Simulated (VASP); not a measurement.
RbIr, 2 atoms in the cell. The structure is cubic, space group Pm-3m (No. 221). Conventional cell: a = 3.675 Å, b = 3.675 Å, c = 3.675 Å, α = 90.00°, β = 90.00°, γ = 90.00°. Within 4.2 Å of Rb (site symmetry m-3m) lie 8 Ir at 3.18 Å and 6 Rb at 3.67 Å. Ir (site symmetry m-3m) has 8 Rb at 3.18 Å and 6 Ir at 3.67 Å within 4.2 Å. 

| Item | Value |
| --- | --- |
| Program | VASP 6.6.1 |
| Task | single point |
| Functional | LDA |
| Potentials or basis | VASP PAW LDA potentials, release 64 (Rb_sv, Ir) |
| Cutoff | 500 eV |
| k mesh | 6 × 6 × 6 |
| Occupations | fermi-dirac, width 0.0427 eV |
| Spin | non-collinear spin, typed start, spin-orbit coupling |
| Starting moments | [[0.0, 0.0, 0.0], [0.0, 0.0, 1.0]] μB |
| Dipole correction | no |
| Further INCAR settings | ALGO = Normal; EDIFF = 1e-06; NBANDS = 30 |

Potentials or basis: VASP PAW LDA potentials, release 64 (Rb_sv, Ir).

Launch:

```bash
$ cat potpaw_LDA.64/Rb_sv/POTCAR potpaw_LDA.64/Ir/POTCAR > POTCAR
$ mpirun -np 1 vasp_ncl > vasp.out
```

Hardware: 1 thread of Intel Xeon 8481C (shared host).

Problem. How long does it take, and how much memory?

Solution. It took 3.1 min on 1 thread of Intel Xeon 8481C (shared host), peak memory 0.27 GiB. Counts: scf iterations 17, k points 44.
